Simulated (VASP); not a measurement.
Wanted: the native input for a VASP 6.6.1 run.

```
Task                   : single point
Functional             : revPBE
Dispersion             : D3(BJ)
Potentials or basis    : VASP PAW PBE potentials, release 64 (Ag)
Cutoff                 : 500 eV
k mesh                 : 8 × 8 × 8
Occupations            : gaussian, width 0.1 eV
Spin                   : no spin polarisation
Dipole correction      : no
Further INCAR settings : ALGO = Normal; EDIFF = 1e-06; NBANDS = 12
```

The structure of Ag lies in POSCAR:

```
Ag
1.0
    0.0000000000      2.0300000000      2.0300000000
    2.0300000000      0.0000000000      2.0300000000
    2.0300000000      2.0300000000      0.0000000000
Ag
1
Direct
    0.0000000000      0.0000000000      0.0000000000
```

These files were run (other wordings do the same):

INCAR

```
PREC = Accurate
ENCUT = 500
EDIFF = 1E-6
ISMEAR = 0
SIGMA = 0.1
LREAL = False
LASPH = True
NELM = 120
ALGO = Normal
ISIF = 2
LWAVE = False
LCHARG = False
GGA = RE
IVDW = 12
NBANDS = 12
GGA_COMPAT = False
```

KPOINTS

```
Automatic mesh
0
Gamma
  8 8 8
```

Potentials or basis: VASP PAW PBE potentials, release 64 (Ag).

Command:

```bash
$ cat potpaw_PBE.64/Ag/POTCAR > POTCAR
$ mpirun -np 1 vasp_std > vasp.out
```

It gave:

```yaml
Pressure: -0.8 GPa
Band_gap_on_the_k_mesh: zero (an odd number of electrons rules out a gap without spin polarisation)
Dispersion_energy_per_atom: -1.149 eV
```

Caveat: the dispersion term is far too large for a dense solid, which distorts pressure and volume; the PAW data sets were made with another functional, which shifts forces and pressure a little.

It took 8.6 s on 1 thread of Intel Xeon 8481C, on a shared host, peak memory 0.15 GiB.
